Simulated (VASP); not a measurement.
The system is TaTe.

```
Ta Te
1.0
     3.61695    0.00000    0.00000
     0.00000    3.61695    0.00000
     0.00000    0.00000    3.61695
Ta Te
1 1
Cartesian
  0.0000 0.0000 0.0000
  1.8085 1.8085 1.8085
```

* Program: VASP 6.6.1
* Task: relaxation of cell and atoms
* Functional: PBE
* Dispersion: D4
* Potentials or basis: VASP PAW PBE potentials, release 64 (Ta_pv, Te)
* Cutoff: 500 eV
* k mesh: 7 × 7 × 7
* Occupations: fermi-dirac, width 0.05 eV
* Spin: no spin polarisation

At the start: pressure -19.3 GPa; volume 23.66 Å³/atom.

Problem. Where does the relaxation end?

Solution. Over 5 steps the energy falls by 305.3 meV/atom and the volume is 19.45 Å³/atom (-17.8 %); space group Pm-3m (No. 221, to 0.1 Å) before and after.

Step by step:
```tsv
step	energy change (eV)	largest force (eV/Å)	pressure (GPa)	volume (Å³)
1	0.0000	0.0000	-19.26	47.32
2	0.8242	0.0000	67.63	30.39
3	-0.6079	0.0000	-1.86	39.39
4	-0.6104	0.0000	-0.57	39.06
5	-0.6107	0.0000	0.04	38.90
```

Final structure:
```yaml
crystal:
  lattice:
    - [3.38837, 0.00000, 0.00000]
    - [0.00000, 3.38837, 0.00000]
    - [0.00000, 0.00000, 3.38837]
  atoms:
    - { symbol: Ta, position: [0.00000, 0.00000, 0.00000] }
    - { symbol: Te, position: [0.50000, 0.50000, 0.50000] }
```

Caveat: the volume moved by over 15 % at a fixed basis, so the end points are rough; an odd number of electrons without spin polarisation forces a metal; a magnetic or distorted state may lie lower.

Timing: the PBE+D4 cell relaxation behind this (2 atoms in its input) took 47 s of wall time on one MPI rank of Intel Xeon 8481C. The command was `mpirun -np 1 vasp_std > vasp.out`. The host was shared with other jobs, which can slow a run.
